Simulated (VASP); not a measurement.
Input of a VASP 6.6.1 run:

File INCAR:

```
SYSTEM = B3C
PREC = Accurate ; ENCUT = 600
EDIFF = 1E-6 ; ISMEAR = 0
SIGMA = 0.1 ; LREAL = .False.
LASPH = .True. ; NELM = 200
ALGO = Normal ; ISIF = 2
LWAVE = .False. ; LCHARG = .False.
ISPIN = 2 ; MAGMOM = 0 0 0 1
LORBIT = 11 ; GGA = PE
NBANDS = 18 ; GGA_COMPAT = .False.
```

Contents of KPOINTS:

```
Automatic mesh
0
Gamma
  6 6 6
  0 0 0
```

POSCAR

```
B3C
1.0
    0.0000000000      2.4889578536      2.4889578536
    2.4889578536      0.0000000000      2.4889578536
    2.4889578536      2.4889578536      0.0000000000
B C
3 1
Direct
    0.5000000000      0.5000000000      0.5000000000
    0.2500000000      0.2500000000      0.2500000000
    0.7500000000      0.7500000000      0.7500000000
    0.0000000000      0.0000000000      0.0000000000
```

Potentials or basis: VASP PAW PBE potentials, release 64 (B, C).

Run with:

```console
$ cat potpaw_PBE.64/B/POTCAR potpaw_PBE.64/C/POTCAR > POTCAR
$ mpirun -np 1 vasp_std > vasp.out
```

(1) Predict the net moment.

(2) Estimate the pressure.

Answers

(1) 0.00 μB per cell.

(2) -24.9 GPa.

Caveat: the k points lie up to 0.36 Å⁻¹ apart.

Run time: the PBE single point behind this (4 atoms in its input) took 16 s of wall time on one MPI rank of Intel Xeon (Emerald Rapids). The host was shared with other jobs.
